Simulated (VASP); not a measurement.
A run of VASP 6.6.1 is set up as follows.

The input INCAR:

```
SYSTEM = Pd
PREC = Accurate
ENCUT = 520
EDIFF = 1E-7
ISMEAR = 0
SIGMA = 0.1
LREAL = Auto
LASPH = .True.
NELM = 100
ALGO = Normal
ISIF = 2
LWAVE = .False.
LCHARG = .False.
LDIPOL = .True.
IDIPOL = 3
DIPOL = 0.5 0.5 0.500
GGA = PE
IVDW = 12
IBRION = 2
NSW = 90
EDIFFG = -0.03
LUSENCCL = .False.
```

File KPOINTS:

```
Automatic mesh
0
Gamma
  4 4 1
  0 0 0
```

File POSCAR:

```
Pd
1.0
    5.5001966168      0.0000000000      0.0000000000
    0.0000000000      5.5001966168      0.0000000000
    0.0000000000      0.0000000000     21.8338394884
Pd
16
Selective dynamics
Direct
    0.2500000000      0.2500000000      0.3664037195  F F F
    0.2500000000      0.7500000000      0.3664037195  F F F
    0.7500000000      0.2500000000      0.3664037195  F F F
    0.7500000000      0.7500000000      0.3664037195  F F F
    0.5000000000      0.5000000000      0.4554679065  F F F
    0.5000000000      0.0000000000      0.4554679065  F F F
    0.0000000000      0.5000000000      0.4554679065  F F F
    0.0000000000      0.0000000000      0.4554679065  F F F
    0.7500000000      0.7500000000      0.5445320935  T T T
    0.7500000000      0.2500000000      0.5445320935  T T T
    0.2500000000      0.7500000000      0.5445320935  T T T
    0.2500000000      0.2500000000      0.5445320935  T T T
    0.0000000000      0.0000000000      0.6335962805  T T T
    0.0000000000      0.5000000000      0.6335962805  T T T
    0.5000000000      0.0000000000      0.6335962805  T T T
    0.5000000000      0.5000000000      0.6335962805  T T T
```

Potentials or basis: VASP PAW PBE potentials, release 64 (Pd).

Command:

```console
$ cat potpaw_PBE.64/Pd/POTCAR > POTCAR
$ mpirun -np 1 vasp_std > vasp.out
```

Q: Estimate the band gap on the k mesh.

A: Zero (bands 80 and 81 overlap by 0.31 eV).

Q: Estimate the dispersion energy per atom.

A: -0.474 eV.

Final structure:
```yaml
crystal:
  lattice:
    - [5.50020, 0.00000, 0.00000]
    - [0.00000, 5.50020, 0.00000]
    - [0.00000, 0.00000, 21.83384]
  atoms:
    - { symbol: Pd, position: [0.25000, 0.25000, 0.36640] }
    - { symbol: Pd, position: [0.25000, 0.75000, 0.36640] }
    - { symbol: Pd, position: [0.75000, 0.25000, 0.36640] }
    - { symbol: Pd, position: [0.75000, 0.75000, 0.36640] }
    - { symbol: Pd, position: [0.50000, 0.50000, 0.45547] }
    - { symbol: Pd, position: [0.50000, 0.00000, 0.45547] }
    - { symbol: Pd, position: [0.00000, 0.50000, 0.45547] }
    - { symbol: Pd, position: [0.00000, 0.00000, 0.45547] }
    - { symbol: Pd, position: [0.75000, 0.75000, 0.54453] }
    - { symbol: Pd, position: [0.75000, 0.25000, 0.54453] }
    - { symbol: Pd, position: [0.25000, 0.75000, 0.54453] }
    - { symbol: Pd, position: [0.25000, 0.25000, 0.54453] }
    - { symbol: Pd, position: [0.00000, 0.00000, 0.63360] }
    - { symbol: Pd, position: [0.00000, 0.50000, 0.63360] }
    - { symbol: Pd, position: [0.50000, 0.00000, 0.63360] }
    - { symbol: Pd, position: [0.50000, 0.50000, 0.63360] }
```

Caveat: the relaxation stopped at its first step, so nothing moved.

Timing: the PBE+D3(BJ) relaxation behind this (16 atoms in its input) took 75 s on one NVIDIA H100 GPU, with one MPI rank of Intel Xeon Platinum 8481C (Sapphire Rapids). The host and GPU were shared with other jobs, which can slow a run.
